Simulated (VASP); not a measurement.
# C (Cmcm) in VASP: single point with HSE06

Aim: the single point of C with HSE06.

Program: VASP 6.6.1. These are calculated values, not measurements. Logs are shortened: lines on timing, memory, paths and dates and some standing lists are left out, and cuts for length are marked.

## 1. The cell of the first run

It takes space group Cmcm (No. 63, orthorhombic). The conventional cell has a = 2.630 Å, b = 4.336 Å, c = 4.169 Å, α = 90.00°, β = 90.00°, γ = 90.00°. C (site symmetry m) has 4 C at 1.54 to 1.59 Å within 2.1 Å.

## 2. Single point, HSE06 (uniaxial x strain +5.1%)

The input, POSCAR:

```
C
1.0
    2.6301073750      0.0000000000      0.0000000000
   -1.3150536875      2.1678307808      0.0000000000
    0.0000000000      0.0000000000      4.1688692845
C
4
Direct
    0.3331283613      0.6662567225      0.0002507737
    0.6668716387      0.3337432775      0.5002507737
    0.3331283613      0.6662567225      0.3747492263
    0.6668716387      0.3337432775      0.8747492263
```

The input, INCAR.step1:

```
SYSTEM = C
ALGO     = Normal         ! electronic algorithm
EDIFF    = 1E-5           ! SCF threshold, eV
ENCUT    = 520            ! plane-wave cutoff, eV
GGA      = PE             ! functional
ISIF     = 2              ! what is computed and relaxed
ISMEAR   = 0              ! smearing method
KPAR     = 2            
LASPH    = .True.         ! aspherical terms in the spheres
LREAL    = .False.        ! projectors in reciprocal space
LWAVE    = .True.         ! write WAVECAR
NBANDS   = 16             ! bands
NELM     = 80             ! most SCF steps
PREC     = Accurate       ! precision mode
SIGMA    = 0.01           ! smearing width, eV
```

The input, INCAR.step2:

```
SYSTEM = C
ALGO     = Normal         ! electronic algorithm
EDIFF    = 1E-7           ! SCF threshold, eV
ENCUT    = 520            ! plane-wave cutoff, eV
GGA      = PE             ! functional
HFSCREEN = 0.2079         ! screening, 1/A
ISIF     = 2              ! what is computed and relaxed
ISMEAR   = 0              ! smearing method
ISTART   = 1            
KPAR     = 2            
LASPH    = .True.         ! aspherical terms in the spheres
LCHARG   = .True.         ! write CHGCAR
LHFCALC  = .True.         ! exact exchange
LREAL    = .False.        ! projectors in reciprocal space
LVHAR    = .True.       
LWAVE    = .False.        ! write WAVECAR
NBANDS   = 16             ! bands
NELM     = 80             ! most SCF steps
PREC     = Accurate       ! precision mode
PRECFOCK = Normal       
SIGMA    = 0.01           ! smearing width, eV
```

The input, KPOINTS:

```
k-points
0
Gamma
  9 9 4
  0 0 0
```

Potentials or basis: VASP PAW PBE potentials, release 64 (C).

On the command line:

```console
$ cat potpaw_PBE.64/C/POTCAR > POTCAR
$ cp INCAR.step1 INCAR
$ mpirun -np 2 vasp_std > vasp.out
$ cp INCAR.step2 INCAR
$ mpirun -np 2 vasp_std > vasp.out
```

OUTCAR:

```text
SYSTEM = C
   EDIFF = 1E-7
   ENCUT = 520
   GGA = PE
   HFSCREEN = 0.2079
   ISIF = 2
   ISMEAR = 0
   ISTART = 1
   LASPH = .True.
   LHFCALC = .True.
   LREAL = .False.
   NELM = 80
   PREC = Accurate
   PRECFOCK = Normal

 ion  position               nearest neighbor table
   1  0.333  0.666  0.000-   4 1.54   3 1.56   4 1.59   4 1.59
   2  0.667  0.334  0.500-   3 1.54   4 1.56   3 1.59   3 1.59
   3  0.333  0.666  0.375-   2 1.54   1 1.56   2 1.59   2 1.59
   4  0.667  0.334  0.875-   1 1.54   2 1.56   1 1.59   1 1.59

  Warning from LATTYP: Monoclinic adjustment (A1->A3, A2->A1, A3->A2)!
  LATTYP: Found a base centered orthorhombic cell.
 ALAT       =     2.6301073750
 B/A-ratio  =     1.6484732155
 C/A-ratio  =     1.5850566878

  Lattice vectors:

 A1 = (   1.3150536875,  -2.1678307808,   0.0000000000)
 A2 = (   1.3150536875,   2.1678307808,   0.0000000000)
 A3 = (   0.0000000000,   0.0000000000,   4.1688692845)

Analysis of symmetry for initial positions (statically):
=====================================================================
 Subroutine PRICEL returns:
 Original cell was already a primitive cell.

 Routine SETGRP: Setting up the symmetry group for a
 base centered orthorhombic supercell.

 Subroutine GETGRP returns: Found  8 space group operations
 (whereof  2 operations were pure point group operations)
 out of a pool of  8 trial point group operations.

The static configuration has the point symmetry C_1h.
 The point group associated with its full space group is D_2h.

Analysis of symmetry for dynamics (positions and initial velocities):
=====================================================================
 Subroutine PRICEL returns:
 Original cell was already a primitive cell.

 Routine SETGRP: Setting up the symmetry group for a
 base centered orthorhombic supercell.

 Subroutine GETGRP returns: Found  8 space group operations
 (whereof  2 operations were pure point group operations)
 out of a pool of  8 trial point group operations.

The dynamic configuration has the point symmetry C_1h.
 The point group associated with its full space group is D_2h.

 Subroutine INISYM returns: Found  8 space group operations
 (whereof  2 operations are pure point group operations),
 and found     1 'primitive' translations

----------------------------------------------------------------------------------------

                                     Primitive cell

  volume of cell :      23.7693

  direct lattice vectors                    reciprocal lattice vectors
     2.630107375  0.000000000  0.000000000     0.380212614  0.230645309  0.000000000
    -1.315053688  2.167830781  0.000000000     0.000000000  0.461290618  0.000000000
     0.000000000  0.000000000  4.168869285     0.000000000  0.000000000  0.239873196

  length of vectors
     2.630107375  2.535518979  4.168869285     0.444700900  0.461290618  0.239873196

  position of ions in fractional coordinates (direct lattice)
     0.333128361  0.666256723  0.000250774
     0.666871639  0.333743277  0.500250774
     0.333128361  0.666256723  0.374749226
     0.666871639  0.333743277  0.874749226

  ion indices of the primitive-cell ions
   primitive index   ion index
                 1           1
                 2           2
                 3           3
                 4           4

----------------------------------------------------------------------------------------

 KPOINTS: k-points

Automatic generation of k-mesh.
 Grid dimensions read from file:
 generate k-points for:    9    9    4

 Generating k-lattice:

  Cartesian coordinates                     Fractional coordinates (reciprocal lattice)
     0.042245846  0.025627257  0.000000000     0.111111111  0.000000000  0.000000000
     0.000000000  0.051254513  0.000000000     0.000000000  0.111111111  0.000000000
     0.000000000  0.000000000  0.059968299     0.000000000  0.000000000  0.250000000

  Length of vectors
     0.049411211  0.051254513  0.059968299

  Shift w.r.t. Gamma in fractional coordinates (k-lattice)
     0.000000000  0.000000000  0.000000000

 Subroutine IBZKPT returns following result:
 ===========================================

 Found     75 irreducible k-points:

 Following reciprocal coordinates:
            Coordinates               Weight
  0.000000  0.000000  0.000000      1.000000
  0.111111  0.000000  0.000000      4.000000
  0.222222 -0.000000  0.000000      4.000000
  0.333333  0.000000  0.000000      4.000000
  0.444444 -0.000000  0.000000      4.000000
  0.000000  0.111111  0.000000      2.000000
[... 16 lines left out ...]
  0.333333  0.333333  0.000000      2.000000
  0.000000  0.444444  0.000000      2.000000
 [... further k-points ...]
   k-points           NKPTS =     75   k-points in BZ     NKDIM =    324   number of bands    NBANDS=     16
   number of dos      NEDOS =    301   number of ions     NIONS =      4
   total plane-waves  NPLWV =  12800
   dimension x,y,z NGX =    20 NGY =   20 NGZ =   32
   dimension x,y,z NGXF=    40 NGYF=   40 NGZF=   64
   ions per type =               4
   NGX,Y,Z   is equivalent  to a cutoff of  12.64, 13.11, 12.76 a.u.
   NGXF,Y,Z  is equivalent  to a cutoff of  25.28, 26.23, 25.52 a.u.
 SYSTEM =  C
   PREC   = accura    normal or accurate (medium, high low for compatibility)
   ISTART =      1    job   : 0-new  1-cont  2-samecut
   ICHARG =      0    charge: 1-file 2-atom 10-const
   ISPIN  =      1    spin polarized calculation?
   LNONCOLLINEAR =      F non collinear calculations
   LSORBIT =      F    spin-orbit coupling
   LASPH  =      T    aspherical Exc in radial PAW
   ENCUT  =  520.0 eV  38.22 Ry    6.18 a.u.   4.89  4.71  7.75*2*pi/ulx,y,z
   NELM   =     80;   NELMIN=  2; NELMDL=  0     # of ELM steps
   EDIFF  = 0.1E-06   stopping-criterion for ELM
   LREAL  =      F    real-space projection
   EDIFFG = 0.1E-05   stopping-criterion for IOM
   NSW    =      0    number of steps for IOM
   IBRION =     -1    ionic relax: 0-MD 1-quasi-New 2-CG
   NFREE  =      0    steps in history (QN), initial steepest desc. (CG)
   ISIF   =      2    stress and relaxation
   ISYM   =      3    0-nonsym 1-usesym 2-fastsym
   POTIM  = 0.5000    time-step for ionic-motion
   TEBEG  =    0.0;   TEEND  =   0.0 temperature during run
   PSTRESS=    0.0 pullay stress
   NELECT =      16.0000    total number of electrons
   NUPDOWN=      -1.0000    fix difference up-down
   EMIN   =  10.00;   EMAX   =-10.00  energy-range for DOS
   EFERMI =   0.00;   METHOD = LEGACY
   ISMEAR =     0;   SIGMA  =   0.01  broadening in eV -4-tet -1-fermi 0-gaus
   EFERMI_NEDOS =   21; number of points for ismear=-14 and -15
   IALGO  =     38    algorithm
   IMIX   =      1    mixing-type and parameters
     AMIX     =   0.40;   BMIX     =  1.00
     AMIX_MAG =   1.60;   BMIX_MAG =  1.00
  volume/ion in A,a.u.               =       5.94        40.10
  Fermi-wavevector in a.u.,A,eV,Ry     =   1.434749  2.711282 28.007637  2.058503
  Thomas-Fermi vector in A             =   2.554123
   LORBIT       =      0    0 simple, 1 ext, 2 COOP (PROOUT), +10 PAW based schemes
   GGA     = PE    functional components
   LHFCALC =     T    Hartree Fock is set to
   PRECFOCK=normal    Normal, Fast or Accurate (Low or Medium for compatibility)
   ENCUT4O =  -1.0   cutoff for four orbital integrals eV
   NKREDX  =     1    reduce k-point grid by
   NKREDY  =     1    reduce k-point grid by
   NKREDZ  =     1    reduce k-point grid by
   AEXX    =    0.2500 exact exchange contribution
   HFSCREEN=    0.2079 screening length (either q_TF or 0.3 A-1)
   HFSCREENC=   0.2079 screening length for correlation (either q_TF or 0.3 A-1)
   ENCUTFOCK=  -1.0 apply spherical cutoff to Coloumb kernel
   IVDW    =     0    specifies the selected vdW correction
   LEPSILON=     F    determine dielectric tensor
   LRPA    =     F    only Hartree local field effects (RPA)
 non-spin polarized calculation
 Gauss-broadening in eV      SIGMA  =   0.01
  energy-cutoff  :      520.00
  volume of cell :       23.77
 maximum number of plane-waves:       651
  NGX = 16; NGY = 16; NGZ = 24

 number of electron      15.9999998 magnetization

 Free energy of the ion-electron system (eV)
  ---------------------------------------------------
  ext. energy  EPLUGINS =         0.00000000
  ---------------------------------------------------
  free energy    TOTEN  =       -41.76093167 eV

  energy without entropy =      -41.76093167  energy(sigma->0) =      -41.76093167

 E-fermi :   9.0192     XC(G=0): -10.6367

 val. band max:        8.8663972678   @ k =   0.0000   0.0000   0.0000
 cond. band min:      12.9832810026   @ k =   0.0000   0.4444   0.0000
 fundamental gap:      4.1168837348
 Fermi energy:         9.0191616938

 k-point     1 :       0.0000    0.0000    0.0000
  band No.  band energies     occupation
      1     -14.4588      2.00000
      2      -8.3710      2.00000
      3      -5.6928      2.00000
      4       5.1769      2.00000
      5       5.4116      2.00000
      6       8.2746      2.00000
[... 8 lines left out ...]
     15      23.8120      0.00000
     16      27.2637      0.00000

 k-point     2 :       0.1111    0.0000    0.0000
  band No.  band energies     occupation
      1     -14.1510      2.00000
      2      -8.0889      2.00000
      3      -5.4201      2.00000
      4       3.6684      2.00000
      5       4.8144      2.00000
      6       7.4292      2.00000
[... 8 lines left out ...]
     15      24.1380      0.00000
     16      26.1555      0.00000

 k-point     3 :       0.2222   -0.0000    0.0000
  band No.  band energies     occupation
      1     -13.2359      2.00000
      2      -7.2494      2.00000
      3      -4.6729      2.00000
      4       0.5238      2.00000
      5       3.7206      2.00000
      6       4.6544      2.00000
[... 8 lines left out ...]
     15      24.0967      0.00000
     16      25.2401      0.00000

 k-point     4 :       0.3333    0.0000    0.0000
  band No.  band energies     occupation
      1     -11.7512      2.00000
      2      -5.8823      2.00000
      3      -4.2539      2.00000
      4      -2.0086      2.00000
      5       1.6523      2.00000
      6       2.7490      2.00000
[... 8 lines left out ...]
     15      25.2683      0.00000
     16      25.7128      0.00000
[... 324 lines left out ...]
 k-point    22 :       0.2222    0.3333    0.0000
  band No.  band energies     occupation
      1      -8.6173      2.00000
      2      -6.0237      2.00000
      3      -2.9581      2.00000
      4      -1.8642      2.00000
      5      -0.6370      2.00000
      6      -0.0243      2.00000
[... 8 lines left out ...]
     15      26.2725      0.00000
     16      26.4302      0.00000

 k-point    23 :       0.3333    0.3333    0.0000
  band No.  band energies     occupation
      1      -7.5287      2.00000
      2      -6.8043      2.00000
      3      -2.7820      2.00000
      4      -2.0244      2.00000
      5      -1.1654      2.00000
      6       0.9518      2.00000
[... 8 lines left out ...]
     15      24.7679      0.00000
     16      26.3120      0.00000

 k-point    24 :       0.0000    0.4444    0.0000
  band No.  band energies     occupation
      1      -9.3982      2.00000
      2      -6.1675      2.00000
      3      -3.6624      2.00000
      4      -1.1262      2.00000
      5      -0.9023      2.00000
      6       1.3847      2.00000
[... 8 lines left out ...]
     15      26.9097      0.00000
     16      28.5436      0.00000

 [... further k-points ...]
[... 5 lines left out ...]
  --------------------------------------------------------------------------------------
  -------------------------------------------------------------------------------------
  Total       -8.7069515     -1.2550563     -0.8539031      0.0000000      0.0000000      0.0000000
  in kB     -586.8938706    -84.5973290    -57.5575184      0.0000000      0.0000000      0.0000000
  external PRESSURE =    -243.0162394 kB  Pullay stress =       0.0000000 kB

 VOLUME and BASIS-vectors are now :
 -----------------------------------------------------------------------------
  energy-cutoff  :      520.00
  volume of cell :       23.77
      direct lattice vectors                 reciprocal lattice vectors
     2.630107375  0.000000000  0.000000000     0.380212614  0.230645309  0.000000000
    -1.315053688  2.167830781  0.000000000     0.000000000  0.461290618  0.000000000
     0.000000000  0.000000000  4.168869285     0.000000000  0.000000000  0.239873196

 POSITION                                       TOTAL-FORCE (eV/Angst)
 -----------------------------------------------------------------------------------
      0.00000      1.44433      0.00105        -0.000000     -0.051074     -0.046181
      1.31505      0.72350      2.08548         0.000000      0.051074     -0.046181
      0.00000      1.44433      1.56228        -0.000000     -0.051074      0.046181
      1.31505      0.72350      3.64672         0.000000      0.051074      0.046181
 -----------------------------------------------------------------------------------
    total drift:                                0.000000     -0.000000      0.000000

  FREE ENERGIE OF THE ION-ELECTRON SYSTEM (eV)
  ---------------------------------------------------
  free  energy   TOTEN  =       -41.7609316716 eV

  energy  without entropy=      -41.7609316716  energy(sigma->0) =      -41.76093167
```

It took 31 min on 2 MPI ranks of Intel Xeon Platinum 8488C (Sapphire Rapids), shared host; peak memory 0.24 GiB.

What came out:

```
Free energy            : -41.7609 eV
Pressure               : -24.3 GPa
Largest force          : 0.069 eV/Å
Band gap on the k mesh : 4.12 eV (least direct gap 5.40 eV)
```

Forces in eV/Å, atoms in the order of the input:
```
C    0.000 -0.051 -0.046
C    0.000  0.051 -0.046
C    0.000 -0.051  0.046
C    0.000  0.051  0.046
```

Stress tensor (GPa, compression positive):
```
-58.69   0.00   0.00
  0.00  -8.46   0.00
  0.00   0.00  -5.76
```

Caveat: the cell differs from its parent crystal (uniaxial x strain +5.1%); the stress differs along the axes, from -59 to -6 GPa; the PAW data sets were made with another functional, which shifts forces and pressure a little.
